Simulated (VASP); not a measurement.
# MgSe (P6_3mc) in VASP: single point with PBE+D3(BJ)

Aim: the single point of MgSe with PBE+D3(BJ).

Program: VASP 6.6.1. These are calculated values, not measurements. Logs are shortened: lines on timing, memory, paths and dates and some standing lists are left out, and cuts for length are marked.

## Step 1: The cell of the first run

The structure is hexagonal, space group P6_3mc (No. 186). Conventional cell: a = 4.200 Å, b = 4.200 Å, c = 6.772 Å, α = 90.00°, β = 90.00°, γ = 120.00°. Within 3.4 Å of Mg (site symmetry 3m) lie 4 Se at 2.56 to 2.57 Å. Se (site symmetry 3m) has 4 Mg at 2.56 to 2.57 Å within 3.4 Å.

## Step 2: Single point, PBE+D3(BJ)

File INCAR:

```
SYSTEM = MgSe
  PREC = Accurate
  ENCUT = 600
  EDIFF = 1E-6
  ISMEAR = 0
  SIGMA = 0.02
  LREAL = .False.
  LASPH = .True.
  NELM = 120
  ALGO = Normal
  ISIF = 2
  LWAVE = .False.
  LCHARG = .False.
  GGA = PE
  IVDW = 12
  NBANDS = 16
  GGA_COMPAT = .False.
```

File KPOINTS:

```
Automatic mesh
0
Gamma
  6 6 4
  0 0 0
```

File POSCAR:

```
MgSe
1.0
    4.1997837173      0.0000000000      0.0000000000
   -2.0998918586      3.6371193896      0.0000000000
    0.0000000000      0.0000000000      6.7719066316
Mg Se
2 2
Direct
    0.6666666667      0.3333333333      0.4980663903
    0.3333333333      0.6666666667      0.9980663903
    0.6666666667      0.3333333333      0.8769336097
    0.3333333333      0.6666666667      0.3769336097
```

Potentials or basis: VASP PAW PBE potentials, release 64 (Mg, Se).

Started as:

```console
cat potpaw_PBE.64/Mg/POTCAR potpaw_PBE.64/Se/POTCAR > POTCAR
mpirun -np 1 vasp_std > vasp.out
```

OUTCAR:

```text
SYSTEM = MgSe
   PREC = Accurate
   ENCUT = 600
   EDIFF = 1E-6
   ISMEAR = 0
   LREAL = .False.
   LASPH = .True.
   NELM = 120
   ISIF = 2
   GGA = PE
   IVDW = 12
 IVDW          = 12

 ion  position               nearest neighbor table
   1  0.667  0.333  0.498-   4 2.56   4 2.56   4 2.56   3 2.57
   2  0.333  0.667  0.998-   3 2.56   3 2.56   3 2.56   4 2.57
   3  0.667  0.333  0.877-   2 2.56   2 2.56   2 2.56   1 2.57
   4  0.333  0.667  0.377-   1 2.56   1 2.56   1 2.56   2 2.57

  LATTYP: Found a hexagonal cell.
 ALAT       =     4.1997837173
 C/A-ratio  =     1.6124417559

  Lattice vectors:

 A1 = (   4.1997837173,   0.0000000000,   0.0000000000)
 A2 = (  -2.0998918586,   3.6371193896,   0.0000000000)
 A3 = (   0.0000000000,   0.0000000000,   6.7719066316)

Analysis of symmetry for initial positions (statically):
=====================================================================
 Subroutine PRICEL returns:
 Original cell was already a primitive cell.

 Routine SETGRP: Setting up the symmetry group for a
 hexagonal supercell.

 Subroutine GETGRP returns: Found 12 space group operations
 (whereof  6 operations were pure point group operations)
 out of a pool of 24 trial point group operations.

The static configuration has the point symmetry C_3v.
 The point group associated with its full space group is C_6v.

Analysis of symmetry for dynamics (positions and initial velocities):
=====================================================================
 Subroutine PRICEL returns:
 Original cell was already a primitive cell.

 Routine SETGRP: Setting up the symmetry group for a
 hexagonal supercell.

 Subroutine GETGRP returns: Found 12 space group operations
 (whereof  6 operations were pure point group operations)
 out of a pool of 24 trial point group operations.

The dynamic configuration has the point symmetry C_3v.
 The point group associated with its full space group is C_6v.

 Subroutine INISYM returns: Found 12 space group operations
 (whereof  6 operations are pure point group operations),
 and found     1 'primitive' translations

----------------------------------------------------------------------------------------

                                     Primitive cell

  volume of cell :     103.4417

  direct lattice vectors                    reciprocal lattice vectors
     4.199783717  0.000000000  0.000000000     0.238107500  0.137471429  0.000000000
    -2.099891859  3.637119390  0.000000000     0.000000000  0.274942858  0.000000000
     0.000000000  0.000000000  6.771906632     0.000000000  0.000000000  0.147668900

  length of vectors
     4.199783717  4.199783717  6.771906632     0.274942858  0.274942858  0.147668900

  position of ions in fractional coordinates (direct lattice)
     0.666666667  0.333333333  0.498066390
     0.333333333  0.666666667  0.998066390
     0.666666667  0.333333333  0.876933610
     0.333333333  0.666666667  0.376933610

  ion indices of the primitive-cell ions
   primitive index   ion index
                 1           1
                 2           2
                 3           3
                 4           4

----------------------------------------------------------------------------------------

 KPOINTS: Automatic mesh

Automatic generation of k-mesh.
 Grid dimensions read from file:
 generate k-points for:    6    6    4

 Generating k-lattice:

  Cartesian coordinates                     Fractional coordinates (reciprocal lattice)
     0.039684583  0.022911905  0.000000000     0.166666667  0.000000000  0.000000000
     0.000000000  0.045823810  0.000000000     0.000000000  0.166666667  0.000000000
     0.000000000  0.000000000  0.036917225     0.000000000  0.000000000  0.250000000

  Length of vectors
     0.045823810  0.045823810  0.036917225

  Shift w.r.t. Gamma in fractional coordinates (k-lattice)
     0.000000000  0.000000000  0.000000000

 Subroutine IBZKPT returns following result:
 ===========================================

 Found     21 irreducible k-points:

 Following reciprocal coordinates:
            Coordinates               Weight
  0.000000  0.000000  0.000000      1.000000
  0.166667  0.000000  0.000000      6.000000
  0.333333  0.000000  0.000000      6.000000
  0.500000  0.000000  0.000000      3.000000
  0.166667  0.166667  0.000000      6.000000
  0.333333  0.166667  0.000000     12.000000
[... 13 lines left out ...]
  0.333333  0.166667  0.500000     12.000000
  0.333333  0.333333  0.500000      2.000000
   k-points           NKPTS =     21   k-points in BZ     NKDIM =     21   number of bands    NBANDS=     16
   number of dos      NEDOS =    301   number of ions     NIONS =      4
   total plane-waves  NPLWV =  69984
   dimension x,y,z NGX =    36 NGY =   36 NGZ =   54
   dimension x,y,z NGXF=    72 NGYF=   72 NGZF=  108
   ions per type =               2   2
   NGX,Y,Z   is equivalent  to a cutoff of  14.25, 14.25, 13.26 a.u.
   NGXF,Y,Z  is equivalent  to a cutoff of  28.50, 28.50, 26.51 a.u.
 SYSTEM =  MgSe
   PREC   = accura    normal or accurate (medium, high low for compatibility)
   ISTART =      0    job   : 0-new  1-cont  2-samecut
   ICHARG =      2    charge: 1-file 2-atom 10-const
   ISPIN  =      1    spin polarized calculation?
   LNONCOLLINEAR =      F non collinear calculations
   LSORBIT =      F    spin-orbit coupling
   LASPH  =      T    aspherical Exc in radial PAW
   ENCUT  =  600.0 eV  44.10 Ry    6.64 a.u.   8.39  8.39 13.53*2*pi/ulx,y,z
   NELM   =    120;   NELMIN=  2; NELMDL= -5     # of ELM steps
   EDIFF  = 0.1E-05   stopping-criterion for ELM
   LREAL  =      F    real-space projection
   EDIFFG = 0.1E-04   stopping-criterion for IOM
   NSW    =      0    number of steps for IOM
   IBRION =     -1    ionic relax: 0-MD 1-quasi-New 2-CG
   NFREE  =      0    steps in history (QN), initial steepest desc. (CG)
   ISIF   =      2    stress and relaxation
   ISYM   =      2    0-nonsym 1-usesym 2-fastsym
   POTIM  = 0.5000    time-step for ionic-motion
   TEBEG  =    0.0;   TEEND  =   0.0 temperature during run
   PSTRESS=    0.0 pullay stress
   NELECT =      16.0000    total number of electrons
   NUPDOWN=      -1.0000    fix difference up-down
   EMIN   =  10.00;   EMAX   =-10.00  energy-range for DOS
   EFERMI =   0.00;   METHOD = LEGACY
   ISMEAR =     0;   SIGMA  =   0.02  broadening in eV -4-tet -1-fermi 0-gaus
   EFERMI_NEDOS =   21; number of points for ismear=-14 and -15
   IALGO  =     38    algorithm
   IMIX   =      4    mixing-type and parameters
     AMIX     =   0.40;   BMIX     =  1.00
     AMIX_MAG =   1.60;   BMIX_MAG =  1.00
  volume/ion in A,a.u.               =      25.86       174.51
  Fermi-wavevector in a.u.,A,eV,Ry     =   0.878786  1.660664 10.507295  0.772264
  Thomas-Fermi vector in A             =   1.998920
   LORBIT       =      0    0 simple, 1 ext, 2 COOP (PROOUT), +10 PAW based schemes
   GGA     = PE    functional components
   LHFCALC =     F    Hartree Fock is set to
   AEXX    =    0.0000 exact exchange contribution
   IVDW    =    12    specifies the selected vdW correction
   LEPSILON=     F    determine dielectric tensor
   LRPA    =     F    only Hartree local field effects (RPA)
 non-spin polarized calculation
 Gauss-broadening in eV      SIGMA  =   0.02
  energy-cutoff  :      600.00
  volume of cell :      103.44
 maximum number of plane-waves:      3496
 NGX is ok and might be reduce to    36
   NGX = 17   NGY = 17   NGZ = 27

 number of electron      15.9999999 magnetization

 Free energy of the ion-electron system (eV)
  ---------------------------------------------------
  ext. energy  EPLUGINS =         0.00000000
  ---------------------------------------------------
  free energy    TOTEN  =       -15.03525669 eV

  energy without entropy =      -15.03525669  energy(sigma->0) =      -15.03525669

 E-fermi :   0.9196     XC(G=0):  -8.2356

 val. band max:        0.8364735314   @ k =   0.0000   0.0000   0.0000
 cond. band min:       3.5624678132   @ k =   0.0000   0.0000   0.0000
 fundamental gap:      2.7259942818
 Fermi energy:         0.9196134308

 k-point     1 :       0.0000    0.0000    0.0000
  band No.  band energies     occupation
      1     -10.8957      2.00000
      2     -10.2908      2.00000
      3      -2.4809      2.00000
      4       0.3130      2.00000
      5       0.3130      2.00000
      6       0.7631      2.00000
[... 8 lines left out ...]
     15       8.6889      0.00000
     16       9.5862      0.00000

 k-point     2 :       0.1667    0.0000    0.0000
  band No.  band energies     occupation
      1     -10.7803      2.00000
      2     -10.2339      2.00000
      3      -2.2767      2.00000
      4      -0.5234      2.00000
      5      -0.1459      2.00000
      6       0.0895      2.00000
[... 8 lines left out ...]
     15       8.7134      0.00000
     16       9.0498      0.00000

 k-point     3 :       0.3333    0.0000    0.0000
  band No.  band energies     occupation
      1     -10.5089      2.00000
      2     -10.1373      2.00000
      3      -1.9003      2.00000
      4      -1.5601      2.00000
      5      -1.2383      2.00000
      6      -0.2614      2.00000
[... 8 lines left out ...]
     15       8.9934      0.00000
     16      10.3061      0.00000

 k-point     4 :       0.5000    0.0000    0.0000
  band No.  band energies     occupation
      1     -10.3255      2.00000
      2     -10.1232      2.00000
      3      -2.2643      2.00000
      4      -1.7359      2.00000
      5      -1.1289      2.00000
      6      -0.4095      2.00000
[... 8 lines left out ...]
     15       9.2493      0.00000
     16      10.9515      0.00000
[... 267 lines left out ...]
 k-point    19 :       0.1667    0.1667    0.5000
  band No.  band energies     occupation
      1     -10.3795      2.00000
      2     -10.3795      2.00000
      3      -1.7275      2.00000
      4      -1.7275      2.00000
      5      -0.2135      2.00000
      6      -0.2135      2.00000
[... 8 lines left out ...]
     15       9.1492      0.00000
     16       9.1492      0.00000

 k-point    20 :       0.3333    0.1667    0.5000
  band No.  band energies     occupation
      1     -10.2242      2.00000
      2     -10.2242      2.00000
      3      -2.1699      2.00000
      4      -2.1699      2.00000
      5      -0.6284      2.00000
      6      -0.6284      2.00000
[... 8 lines left out ...]
     15       9.6868      0.00000
     16       9.6868      0.00000

 k-point    21 :       0.3333    0.3333    0.5000
  band No.  band energies     occupation
      1     -10.1708      2.00000
      2     -10.1708      2.00000
      3      -2.0736      2.00000
      4      -2.0736      2.00000
      5      -1.1818      2.00000
      6      -1.1818      2.00000
[... 8 lines left out ...]
     15       9.6305      0.00000
     16       9.6305      0.00000

------------------------ aborting loop because EDIFF is reached ----------------------------------------

 Edisp (eV)   -1.14355

 E8    (eV) :    -0.4858

  FORCE on cell =-STRESS in cart. coord.  units (eV):
  Direction    XX          YY          ZZ          XY          YZ          ZX
  --------------------------------------------------------------------------------------
  -------------------------------------------------------------------------------------
  Total      -0.03071    -0.03071    -0.02789    -0.00000    -0.00000     0.00000
  in kB      -0.47568    -0.47568    -0.43190    -0.00000    -0.00000     0.00000
  external pressure =       -0.46 kB  Pullay stress =        0.00 kB

 VOLUME and BASIS-vectors are now :
 -----------------------------------------------------------------------------
  energy-cutoff  :      600.00
  volume of cell :      103.44
      direct lattice vectors                 reciprocal lattice vectors
     4.199783717  0.000000000  0.000000000     0.238107500  0.137471429  0.000000000
    -2.099891859  3.637119390  0.000000000     0.000000000  0.274942858  0.000000000
     0.000000000  0.000000000  6.771906632     0.000000000  0.000000000  0.147668900

 POSITION                                       TOTAL-FORCE (eV/Angst)
 -----------------------------------------------------------------------------------
      2.09989      1.21237      3.37286         0.000000      0.000000     -0.004330
     -0.00000      2.42475      6.75881         0.000000      0.000000     -0.004330
      2.09989      1.21237      5.93851        -0.000000      0.000000      0.004330
     -0.00000      2.42475      2.55256        -0.000000     -0.000000      0.004330
 -----------------------------------------------------------------------------------
    total drift:                               -0.000000     -0.000000     -0.000162

  FREE ENERGIE OF THE ION-ELECTRON SYSTEM (eV)
  ---------------------------------------------------
  free  energy   TOTEN  =       -16.1788110757 eV

  energy  without entropy=      -16.1788110757  energy(sigma->0) =      -16.17881108
```

It took 64 s on 1 thread of AMD EPYC 7R13, shared host; peak memory 0.23 GiB.

Results:

```yaml
Free_energy: -16.1788 eV
Pressure: 0.0 GPa
Largest_force: 0.004 eV/Å
Band_gap_on_the_k_mesh: 2.73 eV, direct
Dispersion_energy_per_atom: -0.286 eV
```

Forces in eV/Å, atoms in the order of the input:
```
Mg   0.000  0.000 -0.004
Mg   0.000  0.000 -0.004
Se   0.000  0.000  0.004
Se   0.000  0.000  0.004
```

Levels at points of the mesh, in eV from the valence-band top:
| k point | band 6 | band 7 | band 8 | band 9 | band 10 | band 11 |
| --- | --- | --- | --- | --- | --- | --- |
| (0.00, 0.00, 0.00) | -0.07 | -0.07 | 0.00 | 2.73 | 3.96 | 6.82 |
| (0.50, 0.00, 0.00) | -1.25 | -0.98 | -0.45 | 4.17 | 4.70 | 5.19 |
| (0.00, 0.00, 0.50) | -0.31 | -0.31 | -0.31 | 4.23 | 4.23 | 7.01 |
| (0.50, 0.00, 0.50) | -0.89 | -0.86 | -0.86 | 4.07 | 4.07 | 5.60 |
